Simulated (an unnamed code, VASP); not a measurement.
# Te2Mo: VASP beside the unnamed code

INCAR

```
ALGO = Normal ; DIPOL = 0.5 0.5 0.285
EDIFF = 1E-6 ; ENCUT = 520
GGA = PE ; IDIPOL = 3
ISIF = 2 ; ISMEAR = -1
LASPH = T ; LCHARG = F
LDIPOL = T ; LREAL = F
LWAVE = F ; NBANDS = 20
NELM = 100 ; PREC = Accurate
SIGMA = 0.02
```

Contents of KPOINTS:

```
k-points
0
Gamma
  12 12 1
```

Contents of POSCAR:

```
Te2Mo
1.0
    3.4189067130      0.0000000000      0.0000000000
   -1.7094533565      2.9608600667      0.0000000000
    0.0000000000      0.0000000000     31.5341825584
Mo Te
1 2
Direct
    0.3333333333      0.6666666667      0.2854045759
    0.6666666667      0.3333333333      0.3438544772
    0.6666666667      0.3333333333      0.2269546747
```

Input for the unnamed code:

```yaml
crystal:
  lattice:
    - [3.418906713, 0.0, 0.0]
    - [-1.7094533565, 2.9608600667, 0.0]
    - [0.0, 0.0, 31.5341825584]
  atoms:
    - { symbol: Mo, position: [0.3333333333, 0.6666666667, 0.2854045759] }
    - { symbol: Te, position: [0.6666666667, 0.3333333333, 0.3438544772] }
    - { symbol: Te, position: [0.6666666667, 0.3333333333, 0.2269546747] }
  periodic: [true, true, false]
kpoints:
  mp_grid: { grid: [12, 12, 1] }
  band_path:
    path:
      - [0.0, 0.0, 0.0]
      - [0.5, 0.0, 0.0]
      - [0.3333333333, 0.3333333333, 0.0]
      - [0.0, 0.5, 0.0]
      - [0.190104, 0.190104, 0.0]
    npoints: 1
hamiltonian:
  xc: pbe
scf:
  occupations: { method: fermi_dirac, width: 0.02 }
  n_extra_bands: 4
output:
  forces: true
  stress: true
  eigenvalues: true
  write_density: true
  write_potential: true
  elf: true
  volumetric_format: npy
```

Change from the starting cell: hydrostatic strain -4.0%.

Alike in both runs: task single point; functional PBE; k mesh 12 × 12 × 1; occupations fermi-dirac, width 0.02 eV; no spin polarisation.

|  | VASP | unnamed code |
| --- | --- | --- |
| version | VASP 6.6.1 | unnamed code |
| potentials or method | VASP PAW PBE potentials, release 64 (Mo_sv, Te) | plane waves, PAW |
| plane-wave cutoff (eV) | 520 | 420 |
| valence electrons in the cell | 26 | 46 |

The unnamed code gave:

| Quantity | Value |
| --- | --- |
| gap on the k mesh at the Fermi level (eV) | 1.19 |
| rms of the force components (eV/Å) | 0.117 |

Q: Which values does VASP return?

A: gap on the k mesh at the Fermi level (eV): 1.19; rms of the force components (eV/Å): 0.123.

Atom by atom the forces differ by 0.006 eV/Å (rms over components). VASP's potentials hold 26 valence electrons a cell and the unnamed code's 46, so a difference there can come from the potentials and not from the codes. The unnamed code's warnings: xc potential rough in thin density.

Neither program's run includes spin-orbit coupling.

Time and hardware:

|  | VASP | unnamed code |
| --- | --- | --- |
| wall time | not given | 7.7 s |
| run on | 1 core | 2 threads |
| processor | Intel Xeon 6975P-C (Granite Rapids) | AMD EPYC 7R13 (Zen 3) |
| launch command | `mpirun -np 1 vasp_std > vasp.out` | `dft run input.yaml --threads 2 --pin off --max-ram 29491MiB --backend cpu --events-out ev --progress --plain --runs-dir out` |

Each run was timed once on a shared host, so it is rough. A time includes anything else that the run computed. The unnamed code was a development build. These times show the scale of the cost.
